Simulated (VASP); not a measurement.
Wanted: the native input for a VASP 6.6.1 run.

```yaml
Task: single point
Functional: PBE
Dispersion: D3(BJ)
Potentials_or_basis: VASP PAW PBE potentials, release 64 (B, As)
Cutoff: 420 eV
k_mesh: 12 × 12 × 1
Occupations: gaussian, width 0.03 eV
Spin: no spin polarisation
Dipole_correction: yes
Further_INCAR_settings: ALGO = Normal; EDIFF = 1e-06; NBANDS = 11; NELMDL = -8
```

The structure of BAs lies in POSCAR:

```
BAs
1.0
    3.3751406870      0.0000000000      0.0000000000
   -1.6875703435      2.9229575763      0.0000000000
    0.0000000000      0.0000000000     23.8000000000
B As
1 1
Direct
    0.3333333333      0.6666666667      0.2941176471
    0.6666666667      0.3333333333      0.2941176471
```

One way to write it, as run:

INCAR

```
SYSTEM = BAs
ALGO     = Normal         ! electronic algorithm
DIPOL    = 0.5 0.5 0.294
EDIFF    = 1E-6           ! SCF threshold, eV
ENCUT    = 420            ! plane-wave cutoff, eV
GGA      = PE             ! functional
GGA_COMPAT= .False.      
IDIPOL   = 3            
ISIF     = 2              ! what is computed and relaxed
ISMEAR   = 0              ! smearing method
IVDW     = 12             ! dispersion correction
LASPH    = .True.         ! aspherical terms in the spheres
LCHARG   = .False.        ! write CHGCAR
LDIPOL   = .True.       
LREAL    = .False.        ! projectors in reciprocal space
LWAVE    = .False.        ! write WAVECAR
NBANDS   = 11             ! bands
NELM     = 120            ! most SCF steps
NELMDL   = -8           
PREC     = Accurate       ! precision mode
SIGMA    = 0.03           ! smearing width, eV
```

KPOINTS

```
k-points
0
Gamma
  12 12 1
  0 0 0
```

Potentials or basis: VASP PAW PBE potentials, release 64 (B, As).

Launch:

```bash
$ cat potpaw_PBE.64/B/POTCAR potpaw_PBE.64/As/POTCAR > POTCAR
$ mpirun -np 1 vasp_std > vasp.out
```

It gave:

```yaml
Band_gap_on_the_k_mesh: 0.74 eV
Dispersion_energy_per_atom: -0.131 eV
```

Caveat: semilocal functionals underestimate gaps, and a narrow one can read as zero.

It took 68 s on 1 thread of AMD EPYC 7R13 Processor (Zen 3) (shared host), peak memory 0.26 GiB.
